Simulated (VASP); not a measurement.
Input of a VASP 6.6.1 run:

The input INCAR:

```
  PREC = Accurate
  ENCUT = 520
  EDIFF = 1E-6
  ISMEAR = 0
  SIGMA = 0.05
  LREAL = Auto
  LASPH = True
  NELM = 100
  ALGO = Normal
  ISIF = 2
  LWAVE = False
  LCHARG = False
  GGA = PE
  NBANDS = 72
```

The input KPOINTS:

```
regular mesh
0
Gamma
  2 2 2
```

The input POSCAR:

```
Na16Li
1.0
    8.4600000000      0.0000000000      0.0000000000
    0.0000000000      8.4600000000      0.0000000000
    0.0000000000      0.0000000000      8.4600000000
Na Li
16 1
Direct
   -0.0175251773     -0.0015046099      0.0385488180
    0.5729432624      0.0112312057     -0.0701724586
   -0.0506369976      0.4998247045      0.0198627660
    0.0241297872     -0.0117691489      0.4748562648
    0.2015190307      0.3049676123      0.2787609929
    0.5011741135      0.4644022459      0.0066202128
    0.4636400709      0.0043024823      0.5193651300
    0.7137278960      0.2253167849      0.2700713948
   -0.0251953901      0.5214607565      0.5006736407
    0.2459029551      0.7083712766      0.2513703310
    0.2275951537      0.2295059102      0.7942322695
    0.4820121749      0.4864834515      0.5300092199
    0.6934035461      0.7686403073      0.2554307329
    0.7852400709      0.2403676123      0.7173810875
    0.2466643026      0.7648718676      0.8042254137
    0.7620014184      0.7545758865      0.7327293144
    0.3458755319      0.0286254137      0.1638283688
```

Potentials or basis: VASP PAW PBE potentials, release 64 (Na_pv, Li_sv).

The run is started by

```bash
$ cat potpaw_PBE.64/Na_pv/POTCAR potpaw_PBE.64/Li_sv/POTCAR > POTCAR
$ mpirun -np 1 vasp_std > vasp.out
```

Q: Estimate the largest force.

A: 0.017 eV/Å.

Q: Predict the band gap on the k mesh.

A: Zero (an odd number of electrons rules out a gap without spin polarisation).

Forces in eV/Å, atoms in the order of the input:
```
Na   0.000 -0.002 -0.001
Na   0.000  0.015 -0.007
Na   0.005 -0.002  0.004
Na  -0.002 -0.007  0.002
Na   0.005 -0.008  0.006
Na   0.001 -0.004 -0.004
Na  -0.003  0.005  0.003
Na   0.000  0.002  0.002
Na   0.002  0.008  0.002
Na   0.004 -0.005 -0.001
Na  -0.003  0.003 -0.002
Na   0.000  0.001  0.006
Na  -0.009  0.006 -0.003
Na   0.009  0.005 -0.008
Na   0.002 -0.002  0.002
Na  -0.009 -0.009  0.003
Li   0.001 -0.007 -0.004
```

Caveat: the k points lie up to 0.37 Å⁻¹ apart, too coarse for converged energies and pressures of a metal.

Timing: the PBE single point behind this (17 atoms in its input) took 3.9 min of wall time on one MPI rank of Intel Xeon 6975P-C (Granite Rapids). The host was shared with other jobs.
